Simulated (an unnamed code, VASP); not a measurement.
**ZnSe in VASP and in the unnamed code**

```
Zn Se
1.0
     4.20300    0.00000    0.00000
    -2.10150    3.63990    0.00000
     0.00000    0.00000   28.00000
Zn Se
1 1
Cartesian
  0.0000 2.4266 14.3570
  2.1015 1.2133 13.6430
```

Alike in both runs: task single point; functional PBE; dispersion D3(BJ); k mesh 9 × 9 × 1; occupations gaussian, width 0.02 eV; no spin polarisation.

```csv
,VASP,unnamed code
version,VASP 6.6.1,unnamed code
potentials or method,"VASP PAW PBE potentials, release 64 (Zn, Se), cutoff 400 eV","scalar-relativistic, plane waves, PAW"
valence electrons in the cell,18,28
```

The unnamed code gave:

```
gap on the k mesh at the Fermi level (eV) : 1.64
least direct gap on the mesh (eV)         : 1.64
rms of the force components (eV/Å)        : 0.549
```

Task: What did VASP give for the same quantities?

Result: gap on the k mesh at the Fermi level (eV): 1.64; least direct gap on the mesh (eV): 1.64; rms of the force components (eV/Å): 0.545.

Atom by atom the forces differ by 0.004 eV/Å (rms over components). VASP's potentials hold 18 valence electrons a cell and the unnamed code's 28, so a difference there can come from the potentials and not from the codes.

Cost of the runs:

- unnamed code: 11 s of wall time on 1 thread of an Arm Neoverse V1, started by `dft run input.yaml --threads 1 --pin off --max-ram 3072MiB --backend cpu --events-out ev --progress --plain --runs-dir out`.

Each run was timed once on a host shared with other jobs, which can slow it. A time includes anything else that the run computed. The unnamed code was a development build. These times show the scale of the cost.
